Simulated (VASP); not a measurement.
# AcCl2 (R-3m) in VASP: a series of runs, part 2 of 2

VASP 6.6.1. The steps go on from the part before.

**3. Single point, PBE**

This run uses another cell than the first one, of 37.27 Å³/atom.

Contents of INCAR:

```
SYSTEM = AcCl2
ALGO = Fast
EDIFF = 1E-6
ENCUT = 520
GGA = PE
ISIF = 2
ISMEAR = 0
LASPH = .True.
LCHARG = .False.
LREAL = .False.
LWAVE = .False.
NBANDS = 20
NELM = 100
PREC = Accurate
SIGMA = 0.05
```

Contents of KPOINTS:

```
k-points
0
Gamma
  10 10 10
  0 0 0
```

Contents of POSCAR:

```
AcCl2
1.0
    2.0593081255      1.1889421008      7.6103192100
   -2.0593081255      1.1889421008      7.6103192100
    0.0000000000     -2.3778842010      7.6103192101
Ac Cl
1 2
Direct
    0.0000000000      0.0000000000      0.0000000000
    0.2528916115      0.2528916115      0.2528916115
    0.7471083885      0.7471083885      0.7471083885
```

Potentials or basis: VASP PAW PBE potentials, release 64 (Ac, Cl).

Launch:

```sh
> cat potpaw_PBE.64/Ac/POTCAR potpaw_PBE.64/Cl/POTCAR > POTCAR
> mpirun -np 1 vasp_std > vasp.out
```

OUTCAR:

```text
SYSTEM = AcCl2
   EDIFF = 1E-6
   ENCUT = 520
   GGA = PE
   ISIF = 2
   ISMEAR = 0
   LASPH = .True.
   LREAL = .False.
   NELM = 100
   PREC = Accurate

 ion  position               nearest neighbor table
   1  0.000  0.000  0.000-   3 3.00   3 3.00   2 3.00   2 3.00   3 3.00   2 3.00
   2  0.253  0.253  0.253-   1 3.00   1 3.00   1 3.00
   3  0.747  0.747  0.747-   1 3.00   1 3.00   1 3.00

  LATTYP: Found a trigonal (rhomboedric) cell.
 ALAT       =     7.9731607128
 COS(alpha) =     0.8665828603

  Lattice vectors:

 A1 = (   2.0593081255,   1.1889421008,   7.6103192100)
 A2 = (  -2.0593081255,   1.1889421008,   7.6103192100)
 A3 = (   0.0000000000,  -2.3778842010,   7.6103192101)

Analysis of symmetry for initial positions (statically):
=====================================================================
 Subroutine PRICEL returns:
 Original cell was already a primitive cell.

 Routine SETGRP: Setting up the symmetry group for a
 trigonal (rhombohedral) supercell.

 Subroutine GETGRP returns: Found 12 space group operations
 (whereof 12 operations were pure point group operations)
 out of a pool of 12 trial point group operations.

The static configuration has the point symmetry D_3d.

Analysis of symmetry for dynamics (positions and initial velocities):
=====================================================================
 Subroutine PRICEL returns:
 Original cell was already a primitive cell.

 Routine SETGRP: Setting up the symmetry group for a
 trigonal (rhombohedral) supercell.

 Subroutine GETGRP returns: Found 12 space group operations
 (whereof 12 operations were pure point group operations)
 out of a pool of 12 trial point group operations.

The dynamic configuration has the point symmetry D_3d.

 Subroutine INISYM returns: Found 12 space group operations
 (whereof 12 operations are pure point group operations),
 and found     1 'primitive' translations

----------------------------------------------------------------------------------------

                                     Primitive cell

  volume of cell :     111.7985

  direct lattice vectors                    reciprocal lattice vectors
     2.059308125  1.188942101  7.610319210     0.242799994  0.140180642  0.043800178
    -2.059308125  1.188942101  7.610319210    -0.242799994  0.140180642  0.043800178
     0.000000000 -2.377884201  7.610319210     0.000000000 -0.280361284  0.043800178

  length of vectors
     7.973160713  7.973160713  7.973160713     0.283762057  0.283762057  0.283762057

  position of ions in fractional coordinates (direct lattice)
     0.000000000  0.000000000  0.000000000
     0.252891611  0.252891611  0.252891611
     0.747108389  0.747108389  0.747108389

  ion indices of the primitive-cell ions
   primitive index   ion index
                 1           1
                 2           2
                 3           3

----------------------------------------------------------------------------------------

 KPOINTS: k-points

Automatic generation of k-mesh.
 Grid dimensions read from file:
 generate k-points for:   10   10   10

 Generating k-lattice:

  Cartesian coordinates                     Fractional coordinates (reciprocal lattice)
     0.024279999  0.014018064  0.004380018     0.100000000  0.000000000  0.000000000
    -0.024279999  0.014018064  0.004380018     0.000000000  0.100000000  0.000000000
     0.000000000 -0.028036128  0.004380018     0.000000000  0.000000000  0.100000000

  Length of vectors
     0.028376206  0.028376206  0.028376206

  Shift w.r.t. Gamma in fractional coordinates (k-lattice)
     0.000000000  0.000000000  0.000000000

 Subroutine IBZKPT returns following result:
 ===========================================

 Found    116 irreducible k-points:

 Following reciprocal coordinates:
            Coordinates               Weight
  0.000000  0.000000  0.000000      1.000000
  0.100000  0.000000 -0.000000      6.000000
  0.200000  0.000000 -0.000000      6.000000
  0.300000  0.000000  0.000000      6.000000
  0.400000 -0.000000 -0.000000      6.000000
  0.500000  0.000000 -0.000000      3.000000
[... 16 lines left out ...]
  0.300000  0.300000  0.000000      6.000000
  0.400000  0.300000 -0.000000     12.000000
 [... further k-points ...]
   k-points           NKPTS =    116   k-points in BZ     NKDIM =    116   number of bands    NBANDS=     20
   number of dos      NEDOS =    301   number of ions     NIONS =      3
   total plane-waves  NPLWV = 216000
   dimension x,y,z NGX =    60 NGY =   60 NGZ =   60
   dimension x,y,z NGXF=   120 NGYF=  120 NGZF=  120
   ions per type =               1   2
   NGX,Y,Z   is equivalent  to a cutoff of  12.51, 12.51, 12.51 a.u.
   NGXF,Y,Z  is equivalent  to a cutoff of  25.02, 25.02, 25.02 a.u.
 SYSTEM =  AcCl2
   PREC   = accura    normal or accurate (medium, high low for compatibility)
   ISTART =      0    job   : 0-new  1-cont  2-samecut
   ICHARG =      2    charge: 1-file 2-atom 10-const
   ISPIN  =      1    spin polarized calculation?
   LNONCOLLINEAR =      F non collinear calculations
   LSORBIT =      F    spin-orbit coupling
   LASPH  =      T    aspherical Exc in radial PAW
   ENCUT  =  520.0 eV  38.22 Ry    6.18 a.u.  14.82 14.82 14.82*2*pi/ulx,y,z
   NELM   =    100;   NELMIN=  2; NELMDL= -5     # of ELM steps
   EDIFF  = 0.1E-05   stopping-criterion for ELM
   LREAL  =      F    real-space projection
   EDIFFG = 0.1E-04   stopping-criterion for IOM
   NSW    =      0    number of steps for IOM
   IBRION =     -1    ionic relax: 0-MD 1-quasi-New 2-CG
   NFREE  =      0    steps in history (QN), initial steepest desc. (CG)
   ISIF   =      2    stress and relaxation
   ISYM   =      2    0-nonsym 1-usesym 2-fastsym
   POTIM  = 0.5000    time-step for ionic-motion
   TEBEG  =    0.0;   TEEND  =   0.0 temperature during run
   PSTRESS=    0.0 pullay stress
   NELECT =      25.0000    total number of electrons
   NUPDOWN=      -1.0000    fix difference up-down
   EMIN   =  10.00;   EMAX   =-10.00  energy-range for DOS
   EFERMI =   0.00;   METHOD = LEGACY
   ISMEAR =     0;   SIGMA  =   0.05  broadening in eV -4-tet -1-fermi 0-gaus
   EFERMI_NEDOS =   21; number of points for ismear=-14 and -15
   IALGO  =     68    algorithm
   IMIX   =      4    mixing-type and parameters
     AMIX     =   0.40;   BMIX     =  1.00
     AMIX_MAG =   1.60;   BMIX_MAG =  1.00
  volume/ion in A,a.u.               =      37.27       251.48
  Fermi-wavevector in a.u.,A,eV,Ry     =   0.993671  1.877767 13.434159  0.987383
  Thomas-Fermi vector in A             =   2.125569
   LORBIT       =      0    0 simple, 1 ext, 2 COOP (PROOUT), +10 PAW based schemes
   GGA     = PE    functional components
   LHFCALC =     F    Hartree Fock is set to
   AEXX    =    0.0000 exact exchange contribution
   IVDW    =     0    specifies the selected vdW correction
   LEPSILON=     F    determine dielectric tensor
   LRPA    =     F    only Hartree local field effects (RPA)
 non-spin polarized calculation
 RMM-DIIS sequential band-by-band and
 Gauss-broadening in eV      SIGMA  =   0.05
  energy-cutoff  :      520.00
  volume of cell :      111.80
 maximum number of plane-waves:      3034
   NGX = 29   NGY = 29   NGZ = 29

 number of electron      25.0000002 magnetization

 Free energy of the ion-electron system (eV)
  ---------------------------------------------------
  ext. energy  EPLUGINS =         0.00000000
  ---------------------------------------------------
  free energy    TOTEN  =       -13.60228802 eV

  energy without entropy =      -13.59615089  energy(sigma->0) =      -13.59921945

 E-fermi :   4.0142     XC(G=0):  -7.7020

 val. band max:        4.0108532908   @ k =   0.5000   0.3000   0.2000
 cond. band min:       4.0143536927   @ k =  -0.4000   0.5000   0.3000
 fundamental gap:      0.0035004019
 Fermi energy:         4.0142413136

 k-point     1 :       0.0000    0.0000    0.0000
  band No.  band energies     occupation
      1     -32.4388      2.00000
      2     -14.0312      2.00000
      3     -13.2172      2.00000
      4     -11.9016      2.00000
      5     -11.9016      2.00000
      6     -11.1227      2.00000
[... 12 lines left out ...]
     19       7.8346      0.00000
     20       7.9026      0.00000
[... 507 lines left out ...]
 k-point    24 :       0.4000    0.3000   -0.0000
  band No.  band energies     occupation
      1     -32.4003      2.00000
      2     -13.9029      2.00000
      3     -13.4454      2.00000
      4     -12.1755      2.00000
      5     -11.8877      2.00000
      6     -11.4870      2.00000
[... 12 lines left out ...]
     19       7.9952      0.00000
     20       8.3772      0.00000

 [... further k-points ...]
[... 5 lines left out ...]
  --------------------------------------------------------------------------------------
  -------------------------------------------------------------------------------------
  Total       -0.0491620     -0.0491620     -0.0457515      0.0000000      0.0000000      0.0000000
  in kB       -0.7045379     -0.7045379     -0.6556611      0.0000000      0.0000000      0.0000000
  external PRESSURE =      -0.6882457 kB  Pullay stress =       0.0000000 kB

 VOLUME and BASIS-vectors are now :
 -----------------------------------------------------------------------------
  energy-cutoff  :      520.00
  volume of cell :      111.80
      direct lattice vectors                 reciprocal lattice vectors
     2.059308125  1.188942101  7.610319210     0.242799994  0.140180642  0.043800178
    -2.059308125  1.188942101  7.610319210    -0.242799994  0.140180642  0.043800178
     0.000000000 -2.377884201  7.610319210     0.000000000 -0.280361284  0.043800178

 POSITION                                       TOTAL-FORCE (eV/Angst)
 -----------------------------------------------------------------------------------
      0.00000      0.00000      0.00000         0.000000      0.000000      0.000000
      0.00000      0.00000      5.77376         0.000000     -0.000000     -0.010621
      0.00000      0.00000     17.05720         0.000000      0.000000      0.010621
 -----------------------------------------------------------------------------------
    total drift:                                0.000000      0.000000     -0.000000

  FREE ENERGIE OF THE ION-ELECTRON SYSTEM (eV)
  ---------------------------------------------------
  free  energy   TOTEN  =       -13.6022880211 eV

  energy  without entropy=      -13.5961508855  energy(sigma->0) =      -13.59921945
```

Wall time 17 min (1 thread of AMD EPYC 9R45 (Zen 5), shared host); peak memory 0.66 GiB.

What came out:

| Quantity | Value |
| --- | --- |
| Free energy | -13.6023 eV |
| Pressure | -0.1 GPa |
| Largest force | 0.011 eV/Å |
| Band gap on the k mesh | zero (an odd number of electrons rules out a gap without spin polarisation) |

Forces in eV/Å, atoms in the order of the input:
```
Ac   0.000  0.000  0.000
Cl   0.000  0.000 -0.011
Cl   0.000  0.000  0.011
```

Caveat: spin-orbit coupling is left out, which moves the levels of the heavy elements; an odd number of electrons without spin polarisation forces a metal; a magnetic or distorted state may lie lower.

**4. Single point, PBE**

This run uses another cell than the first one, of 39.25 Å³/atom.

Contents of INCAR:

```
SYSTEM = AcCl2
ALGO = Normal
EDIFF = 1E-6
ENCUT = 520
GGA = PE
ISIF = 2
ISMEAR = 0
LASPH = .TRUE.
LCHARG = .TRUE.
LELF = .TRUE.
LREAL = .FALSE.
LVHAR = .TRUE.
LWAVE = .FALSE.
NBANDS = 20
NELM = 100
PREC = Accurate
SIGMA = 0.05
```

Contents of KPOINTS:

```
k-points
0
G
  6 6 6
  0 0 0
```

Contents of POSCAR:

```
AcCl2
1.0
    2.2402967037      1.2934359050      6.7732606834
   -2.2402967037      1.2934359050      6.7732606834
    0.0000000000     -2.5868718099      6.7732606834
Ac Cl
1 2
Direct
    0.0000000000      0.0000000000      0.0000000000
    0.2520000000      0.2520000000      0.2520000000
    0.7480000000      0.7480000000      0.7480000000
```

Potentials or basis: VASP PAW PBE potentials, release 64 (Ac, Cl).

Launch:

```sh
> cat potpaw_PBE.64/Ac/POTCAR potpaw_PBE.64/Cl/POTCAR > POTCAR
> mpirun -np 1 vasp_std > vasp.out
```

OUTCAR:

```text
SYSTEM = AcCl2
   EDIFF = 1E-6
   ENCUT = 520
   GGA = PE
   ISIF = 2
   ISMEAR = 0
   LASPH = .TRUE.
   LREAL = .FALSE.
   NELM = 100
   PREC = Accurate

 ion  position               nearest neighbor table
   1  0.000  0.000  0.000-   3 3.07   3 3.07   2 3.07   2 3.07   3 3.07   2 3.07
   2  0.252  0.252  0.252-   1 3.07   1 3.07   1 3.07
   3  0.748  0.748  0.748-   1 3.07   1 3.07   1 3.07

  LATTYP: Found a trigonal (rhomboedric) cell.
 ALAT       =     7.2504459205
 COS(alpha) =     0.8090535273

  Lattice vectors:

 A1 = (   2.2402967037,   1.2934359050,   6.7732606834)
 A2 = (  -2.2402967037,   1.2934359050,   6.7732606834)
 A3 = (   0.0000000000,  -2.5868718099,   6.7732606834)

Analysis of symmetry for initial positions (statically):
=====================================================================
 Subroutine PRICEL returns:
 Original cell was already a primitive cell.

 Routine SETGRP: Setting up the symmetry group for a
 trigonal (rhombohedral) supercell.

[... 157 lines left out ...]
   NGX = 27   NGY = 27   NGZ = 27

 number of electron      25.0000000 magnetization

 Free energy of the ion-electron system (eV)
  ---------------------------------------------------
  ext. energy  EPLUGINS =         0.00000000
  ---------------------------------------------------
  free energy    TOTEN  =       -13.41261854 eV

  energy without entropy =      -13.40838770  energy(sigma->0) =      -13.41050312

 E-fermi :   4.2717     XC(G=0):  -7.5716

 val. band max:        4.2370249338   @ k =  -0.1667   0.3333   0.1667
 cond. band min:       4.2942379009   @ k =   0.5000   0.1667   0.0000
 fundamental gap:      0.0572129671
 Fermi energy:         4.2717320150

 k-point     1 :       0.0000    0.0000    0.0000
  band No.  band energies     occupation
      1     -32.8518      2.00000
      2     -13.8896      2.00000
      3     -13.3118      2.00000
      4     -12.4334      2.00000
      5     -12.4334      2.00000
      6     -11.7243      2.00000
[... 541 lines left out ...]
     19       7.5689      0.00000
     20       7.6658      0.00000

 [... further k-points ...]
[... 5 lines left out ...]
  --------------------------------------------------------------------------------------
  -------------------------------------------------------------------------------------
  Total       -2.4502360     -2.4502360     -0.5028775      0.0000000     -0.0000000      0.0000000
  in kB      -33.3364229    -33.3364229     -6.8418462      0.0000000     -0.0000000      0.0000000
  external PRESSURE =     -24.5048974 kB  Pullay stress =       0.0000000 kB

 VOLUME and BASIS-vectors are now :
 -----------------------------------------------------------------------------
  energy-cutoff  :      520.00
  volume of cell :      117.76
      direct lattice vectors                 reciprocal lattice vectors
     2.240296704  1.293435905  6.773260683     0.223184723  0.128855760  0.049213126
    -2.240296704  1.293435905  6.773260683    -0.223184723  0.128855760  0.049213126
     0.000000000 -2.586871810  6.773260683     0.000000000 -0.257711520  0.049213126

 POSITION                                       TOTAL-FORCE (eV/Angst)
 -----------------------------------------------------------------------------------
      0.00000      0.00000      0.00000         0.000000      0.000000      0.000000
      0.00000      0.00000      5.12059         0.000000      0.000000      0.097784
      0.00000      0.00000     15.19920         0.000000     -0.000000     -0.097784
 -----------------------------------------------------------------------------------
    total drift:                                0.000000      0.000000     -0.000000

  FREE ENERGIE OF THE ION-ELECTRON SYSTEM (eV)
  ---------------------------------------------------
  free  energy   TOTEN  =       -13.4126185399 eV

  energy  without entropy=      -13.4083877028  energy(sigma->0) =      -13.41050312
```

stdout:

```text
POSCAR found type information on POSCAR AcCl
 POSCAR found :  2 types and       3 ions
 scaLAPACK will be used
 LDA part: xc-table for (Slater+PW92), standard interpolation
 POSCAR, INCAR and KPOINTS ok, starting setup
 FFT: planning ... GRIDC
 FFT: planning ... GRID_SOFT
 FFT: planning ... GRID
 WAVECAR not read
 entering main loop
```

It took 2.1 min on 1 thread of AMD EPYC 9R45 (Zen 5), shared host; peak memory 0.4 GiB.

Results:

* Free energy: -13.4126 eV
* Pressure: -2.5 GPa
* Largest force: 0.098 eV/Å
* Band gap on the k mesh: zero (an odd number of electrons rules out a gap without spin polarisation)

Forces in eV/Å, atoms in the order of the input:
```
Ac   0.000  0.000  0.000
Cl   0.000  0.000  0.098
Cl   0.000  0.000 -0.098
```

Stress tensor (GPa, compression positive):
```
-3.33  0.00  0.00
 0.00 -3.33  0.00
 0.00  0.00 -0.68
```

Levels at points of the mesh, in eV from the Fermi level:
```
           k point  band 9  band 10  band 11  band 12  band 13  band 14  band 15  band 16
(0.00, 0.00, 0.00)   -6.17    -5.46    -5.46    -5.33    -0.34     0.74     0.74     1.07
(0.50, 0.00, 0.00)   -6.00    -5.76    -5.47    -5.43    -0.29     1.94     2.05     2.58
(0.50, 0.50, 0.00)   -5.76    -5.74    -5.56    -5.46    -0.47     1.88     1.99     2.57
(0.50, 0.50, 0.50)   -6.14    -5.78    -5.50    -5.50     0.51     0.79     0.79     0.80
```

Caveat: spin-orbit coupling is left out, which moves the levels of the heavy elements; an odd number of electrons without spin polarisation forces a metal; a magnetic or distorted state may lie lower.

**5. The runs side by side**

| cell | k mesh | gap on the mesh (eV) | pressure (GPa) | largest force (eV/Å) |
| --- | --- | --- | --- | --- |
| a = 8.310 Å, angles 28.7°, 3 atoms, atomic positions A | 10 × 10 × 10 | none | -0.2 | - |
| a = 7.973 Å, angles 29.9°, 3 atoms, atomic positions B | 10 × 10 × 10 | none | -0.1 | 0.01 |
| a = 7.250 Å, angles 36.0°, 3 atoms, atomic positions C | 6 × 6 × 6 | none | -2.5 | 0.10 |

Alike in all rows: task single point; level PBE; potentials or basis VASP PAW PBE potentials, release 64 (Ac, Cl); no spin polarisation; cutoff (eV) 520; smearing gaussian 0.05 eV.

Caveats: spin-orbit coupling is left out, which moves the levels of the heavy elements; an odd number of electrons without spin polarisation forces a metal; a magnetic or distorted state may lie lower.

Absolute energies hang on the potentials; compare differences alone.

The gap in the log of VASP goes by the Fermi energy; the results here count the filled bands.